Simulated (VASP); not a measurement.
# Si4Ru (P4/mmm) in VASP: single point with PBE+D3(BJ)

Aim: the single point of Si4Ru with PBE+D3(BJ).

Program: VASP 6.6.1. These are calculated values, not measurements. Logs are shortened: lines on timing, memory, paths and dates and some standing lists are left out, and cuts for length are marked.

## Step 1: The cell of the first run

It takes space group P4/mmm (No. 123, tetragonal). The conventional cell has a = 5.293 Å, b = 5.293 Å, c = 2.788 Å, α = 90.00°, β = 90.00°, γ = 90.00°. Si (site symmetry m2m) has 6 Si at 2.40 to 2.90 Å and 2 Ru at 2.48 Å within 3.2 Å. Ru (site symmetry 4/mmm) has 8 Si at 2.48 Å and 2 Ru at 2.79 Å within 3.3 Å.

## Step 2: Single point, PBE+D3(BJ)

Input file INCAR:

```
PREC = Accurate
ENCUT = 500
EDIFF = 1E-6
ISMEAR = 0
SIGMA = 0.1
LREAL = False
LASPH = True
NELM = 120
ALGO = Normal
ISIF = 2
LWAVE = False
LCHARG = False
GGA = PE
IVDW = 12
NBANDS = 23
GGA_COMPAT = False
```

Input file KPOINTS:

```
Automatic mesh
0
Gamma
  8 8 14
```

Input file POSCAR:

```
Si4Ru
1.0
    5.2930701862      0.0000000000      0.0000000000
    0.0000000000      5.2930701862      0.0000000000
    0.0000000000      0.0000000000      2.7883563741
Si Ru
4 1
Direct
    0.2263757323      0.7736242677      0.5000000000
    0.7736242677      0.7736242677      0.5000000000
    0.2263757323      0.2263757323      0.5000000000
    0.7736242677      0.2263757323      0.5000000000
    0.5000000000      0.5000000000      0.0000000000
```

Potentials or basis: VASP PAW PBE potentials, release 64 (Si, Ru_pv).

Started as:

```console
$ cat potpaw_PBE.64/Si/POTCAR potpaw_PBE.64/Ru_pv/POTCAR > POTCAR
$ mpirun -np 1 vasp_std > vasp.out
```

OUTCAR:

```text
PREC = Accurate
   ENCUT = 500
   EDIFF = 1E-6
   ISMEAR = 0
   LREAL = False
   LASPH = True
   NELM = 120
   ISIF = 2
   GGA = PE
   IVDW = 12
 IVDW          = 12

 ion  position               nearest neighbor table
   1  0.226  0.774  0.500-   2 2.40   3 2.40   5 2.48   5 2.48   2 2.90   3 2.90
   2  0.774  0.774  0.500-   1 2.40   4 2.40   5 2.48   5 2.48   4 2.90   1 2.90
   3  0.226  0.226  0.500-   1 2.40   4 2.40   5 2.48   5 2.48   4 2.90   1 2.90
   4  0.774  0.226  0.500-   2 2.40   3 2.40   5 2.48   5 2.48   2 2.90   3 2.90
   5  0.500  0.500  0.000-   1 2.48   2 2.48   3 2.48   4 2.48   1 2.48   2 2.48   3 2.48   4 2.48

  LATTYP: Found a simple tetragonal cell.
 ALAT       =     5.2930701862
 C/A-ratio  =     0.5267937654

  Lattice vectors:

 A1 = (   5.2930701862,   0.0000000000,   0.0000000000)
 A2 = (   0.0000000000,   5.2930701862,   0.0000000000)
 A3 = (   0.0000000000,   0.0000000000,   2.7883563741)

Analysis of symmetry for initial positions (statically):
=====================================================================
 Subroutine PRICEL returns:
 Original cell was already a primitive cell.

 Routine SETGRP: Setting up the symmetry group for a
 simple tetragonal supercell.

 Subroutine GETGRP returns: Found 16 space group operations
 (whereof 16 operations were pure point group operations)
 out of a pool of 16 trial point group operations.

The static configuration has the point symmetry D_4h.

Analysis of symmetry for dynamics (positions and initial velocities):
=====================================================================
 Subroutine PRICEL returns:
 Original cell was already a primitive cell.

 Routine SETGRP: Setting up the symmetry group for a
 simple tetragonal supercell.

 Subroutine GETGRP returns: Found 16 space group operations
 (whereof 16 operations were pure point group operations)
 out of a pool of 16 trial point group operations.

The dynamic configuration has the point symmetry D_4h.

 Subroutine INISYM returns: Found 16 space group operations
 (whereof 16 operations are pure point group operations),
 and found     1 'primitive' translations

----------------------------------------------------------------------------------------

                                     Primitive cell

  volume of cell :      78.1202

  direct lattice vectors                    reciprocal lattice vectors
     5.293070186  0.000000000  0.000000000     0.188926269  0.000000000  0.000000000
     0.000000000  5.293070186  0.000000000     0.000000000  0.188926269  0.000000000
     0.000000000  0.000000000  2.788356374     0.000000000  0.000000000  0.358634215

  length of vectors
     5.293070186  5.293070186  2.788356374     0.188926269  0.188926269  0.358634215

  position of ions in fractional coordinates (direct lattice)
     0.226375732  0.773624268  0.500000000
     0.773624268  0.773624268  0.500000000
     0.226375732  0.226375732  0.500000000
     0.773624268  0.226375732  0.500000000
     0.500000000  0.500000000  0.000000000

  ion indices of the primitive-cell ions
   primitive index   ion index
                 1           1
                 2           2
                 3           3
                 4           4
                 5           5

----------------------------------------------------------------------------------------

 KPOINTS: Automatic mesh

Automatic generation of k-mesh.
 Grid dimensions read from file:
 generate k-points for:    8    8   14

 Generating k-lattice:

  Cartesian coordinates                     Fractional coordinates (reciprocal lattice)
     0.023615784  0.000000000  0.000000000     0.125000000  0.000000000  0.000000000
     0.000000000  0.023615784  0.000000000     0.000000000  0.125000000  0.000000000
     0.000000000  0.000000000  0.025616730     0.000000000  0.000000000  0.071428571

  Length of vectors
     0.023615784  0.023615784  0.025616730

  Shift w.r.t. Gamma in fractional coordinates (k-lattice)
     0.000000000  0.000000000  0.000000000

 Subroutine IBZKPT returns following result:
 ===========================================

 Found    120 irreducible k-points:

 Following reciprocal coordinates:
            Coordinates               Weight
  0.000000  0.000000  0.000000      1.000000
  0.125000  0.000000  0.000000      4.000000
  0.250000  0.000000  0.000000      4.000000
  0.375000  0.000000  0.000000      4.000000
  0.500000  0.000000  0.000000      2.000000
  0.125000  0.125000  0.000000      4.000000
[... 16 lines left out ...]
  0.375000  0.125000  0.071429     16.000000
  0.500000  0.125000  0.071429      8.000000
 [... further k-points ...]
   k-points           NKPTS =    120   k-points in BZ     NKDIM =    120   number of bands    NBANDS=     23
   number of dos      NEDOS =    301   number of ions     NIONS =      5
   total plane-waves  NPLWV =  32000
   dimension x,y,z NGX =    40 NGY =   40 NGZ =   20
   dimension x,y,z NGXF=    80 NGYF=   80 NGZF=   40
   ions per type =               4   1
   NGX,Y,Z   is equivalent  to a cutoff of  12.56, 12.56, 11.92 a.u.
   NGXF,Y,Z  is equivalent  to a cutoff of  25.13, 25.13, 23.85 a.u.
 SYSTEM =  unknown system
   PREC   = accura    normal or accurate (medium, high low for compatibility)
   ISTART =      0    job   : 0-new  1-cont  2-samecut
   ICHARG =      2    charge: 1-file 2-atom 10-const
   ISPIN  =      1    spin polarized calculation?
   LNONCOLLINEAR =      F non collinear calculations
   LSORBIT =      F    spin-orbit coupling
   LASPH  =      T    aspherical Exc in radial PAW
   ENCUT  =  500.0 eV  36.75 Ry    6.06 a.u.   9.65  9.65  5.08*2*pi/ulx,y,z
   NELM   =    120;   NELMIN=  2; NELMDL= -5     # of ELM steps
   EDIFF  = 0.1E-05   stopping-criterion for ELM
   LREAL  =      F    real-space projection
   EDIFFG = 0.1E-04   stopping-criterion for IOM
   NSW    =      0    number of steps for IOM
   IBRION =     -1    ionic relax: 0-MD 1-quasi-New 2-CG
   NFREE  =      0    steps in history (QN), initial steepest desc. (CG)
   ISIF   =      2    stress and relaxation
   ISYM   =      2    0-nonsym 1-usesym 2-fastsym
   POTIM  = 0.5000    time-step for ionic-motion
   TEBEG  =    0.0;   TEEND  =   0.0 temperature during run
   PSTRESS=    0.0 pullay stress
   NELECT =      30.0000    total number of electrons
   NUPDOWN=      -1.0000    fix difference up-down
   EMIN   =  10.00;   EMAX   =-10.00  energy-range for DOS
   EFERMI =   0.00;   METHOD = LEGACY
   ISMEAR =     0;   SIGMA  =   0.10  broadening in eV -4-tet -1-fermi 0-gaus
   EFERMI_NEDOS =   21; number of points for ismear=-14 and -15
   IALGO  =     38    algorithm
   IMIX   =      4    mixing-type and parameters
     AMIX     =   0.40;   BMIX     =  1.00
     AMIX_MAG =   1.60;   BMIX_MAG =  1.00
  volume/ion in A,a.u.               =      15.62       105.44
  Fermi-wavevector in a.u.,A,eV,Ry     =   1.189946  2.248673 19.265474  1.415972
  Thomas-Fermi vector in A             =   2.326042
   LORBIT       =      0    0 simple, 1 ext, 2 COOP (PROOUT), +10 PAW based schemes
   GGA     = PE    functional components
   LHFCALC =     F    Hartree Fock is set to
   AEXX    =    0.0000 exact exchange contribution
   IVDW    =    12    specifies the selected vdW correction
   LEPSILON=     F    determine dielectric tensor
   LRPA    =     F    only Hartree local field effects (RPA)
 non-spin polarized calculation
 Gauss-broadening in eV      SIGMA  =   0.10
  energy-cutoff  :      500.00
  volume of cell :       78.12
 maximum number of plane-waves:      2026
 NGX is ok and might be reduce to    40

 number of electron      29.9999990 magnetization

 Free energy of the ion-electron system (eV)
  ---------------------------------------------------
  ext. energy  EPLUGINS =         0.00000000
  ---------------------------------------------------
  free energy    TOTEN  =       -31.93569197 eV

  energy without entropy =      -31.92799869  energy(sigma->0) =      -31.93184533

 E-fermi :   8.9878     XC(G=0): -11.1394

 val. band max:        8.9846626802   @ k =   0.5000   0.5000   0.2857
 cond. band min:       9.0191009665   @ k =   0.2500   0.2500   0.1429
 fundamental gap:      0.0344382862
 Fermi energy:         8.9877509880

 k-point     1 :       0.0000    0.0000    0.0000
  band No.  band energies     occupation
      1     -33.6651      2.00000
      2     -33.6651      2.00000
      3     -33.6612      2.00000
      4      -3.5903      2.00000
      5       0.7398      2.00000
      6       0.7398      2.00000
[... 15 lines left out ...]
     22      17.5018      0.00000
     23      17.5027      0.00000

 k-point     2 :       0.1250    0.0000    0.0000
  band No.  band energies     occupation
      1     -33.6651      2.00000
      2     -33.6651      2.00000
      3     -33.6612      2.00000
      4      -3.5095      2.00000
      5       0.1579      2.00000
      6       0.7604      2.00000
[... 15 lines left out ...]
     22      16.8870      0.00000
     23      17.1408      0.00000

 k-point     3 :       0.2500    0.0000    0.0000
  band No.  band energies     occupation
      1     -33.6652      2.00000
      2     -33.6651      2.00000
      3     -33.6612      2.00000
      4      -3.2699      2.00000
      5      -0.7241      2.00000
      6       0.8136      2.00000
[... 15 lines left out ...]
     22      16.0262      0.00000
     23      16.4111      0.00000
[... 495 lines left out ...]
 k-point    23 :       0.3750    0.1250    0.0714
  band No.  band energies     occupation
      1     -33.6825      2.00000
      2     -33.6627      2.00000
      3     -33.6626      2.00000
      4      -2.7244      2.00000
      5      -1.3659      2.00000
      6       0.6307      2.00000
[... 15 lines left out ...]
     22      15.5073      0.00000
     23      16.1556      0.00000

 k-point    24 :       0.5000    0.1250    0.0714
  band No.  band energies     occupation
      1     -33.6825      2.00000
      2     -33.6628      2.00000
      3     -33.6626      2.00000
      4      -2.3875      2.00000
      5      -1.8406      2.00000
      6       0.7197      2.00000
[... 15 lines left out ...]
     22      16.0642      0.00000
     23      16.2527      0.00000

 [... further k-points ...]

------------------------ aborting loop because EDIFF is reached ----------------------------------------

 Edisp (eV)   -2.12521

 E8    (eV) :    -0.8966

  FORCE on cell =-STRESS in cart. coord.  units (eV):
  Direction    XX          YY          ZZ          XY          YZ          ZX
  --------------------------------------------------------------------------------------
  -------------------------------------------------------------------------------------
  Total      -2.22494    -2.22494    -2.18282     0.00000     0.00000     0.00000
  in kB     -45.63164   -45.63164   -44.76765     0.00000     0.00000     0.00000
  external pressure =      -45.34 kB  Pullay stress =        0.00 kB

 VOLUME and BASIS-vectors are now :
 -----------------------------------------------------------------------------
  energy-cutoff  :      500.00
  volume of cell :       78.12
      direct lattice vectors                 reciprocal lattice vectors
     5.293070186  0.000000000  0.000000000     0.188926269  0.000000000  0.000000000
     0.000000000  5.293070186  0.000000000     0.000000000  0.188926269  0.000000000
     0.000000000  0.000000000  2.788356374     0.000000000  0.000000000  0.358634215

 POSITION                                       TOTAL-FORCE (eV/Angst)
 -----------------------------------------------------------------------------------
      1.19822      4.09485      1.39418        -0.009361      0.009361     -0.000000
      4.09485      4.09485      1.39418         0.009361      0.009361      0.000000
      1.19822      1.19822      1.39418        -0.009361     -0.009361      0.000000
      4.09485      1.19822      1.39418         0.009361     -0.009361      0.000000
      2.64654      2.64654      0.00000         0.000000      0.000000      0.000000
 -----------------------------------------------------------------------------------
    total drift:                                0.000000     -0.000000     -0.000000

  FREE ENERGIE OF THE ION-ELECTRON SYSTEM (eV)
  ---------------------------------------------------
  free  energy   TOTEN  =       -34.0609055824 eV

  energy  without entropy=      -34.0532123039  energy(sigma->0) =      -34.05705894
```

Wall time 1.8 min (1 thread of Intel Xeon 8481C, shared host); peak memory 0.31 GiB.

What came out:

```yaml
Free_energy: -34.0609 eV
Pressure: -4.5 GPa
Largest_force: 0.013 eV/Å
Band_gap_on_the_k_mesh: zero (bands 15 and 16 overlap by 0.98 eV)
Dispersion_energy_per_atom: -0.425 eV
```

Forces in eV/Å, atoms in the order of the input:
```
Si  -0.009  0.009  0.000
Si   0.009  0.009  0.000
Si  -0.009 -0.009  0.000
Si   0.009 -0.009  0.000
Ru   0.000  0.000  0.000
```

Levels at points of the mesh, in eV from the Fermi level:
| k point | band 12 | band 13 | band 14 | band 15 | band 16 | band 17 | band 18 | band 19 |
| --- | --- | --- | --- | --- | --- | --- | --- | --- |
| (0.00, 0.00, 0.00) | -2.69 | -1.38 | -1.38 | -0.75 | 1.57 | 2.80 | 4.55 | 6.49 |
| (0.50, 0.00, 0.00) | -1.82 | -1.53 | -1.43 | -1.37 | 2.38 | 3.37 | 4.97 | 5.80 |
| (0.50, 0.50, 0.00) | -1.41 | -1.08 | -0.59 | -0.59 | 1.27 | 1.27 | 3.36 | 4.01 |
| (0.00, 0.00, 0.50) | -2.75 | -2.67 | -2.67 | -2.30 | -0.31 | 0.38 | 3.29 | 3.64 |
| (0.50, 0.00, 0.50) | -1.96 | -1.95 | -1.17 | -0.85 | 0.99 | 1.10 | 2.46 | 2.61 |
| (0.50, 0.50, 0.50) | -2.86 | -2.86 | -1.77 | -1.16 | 1.09 | 2.07 | 2.44 | 3.06 |

Caveat: the cell stands under tension.

The gap in the log of VASP goes by the Fermi energy; the results here count the filled bands.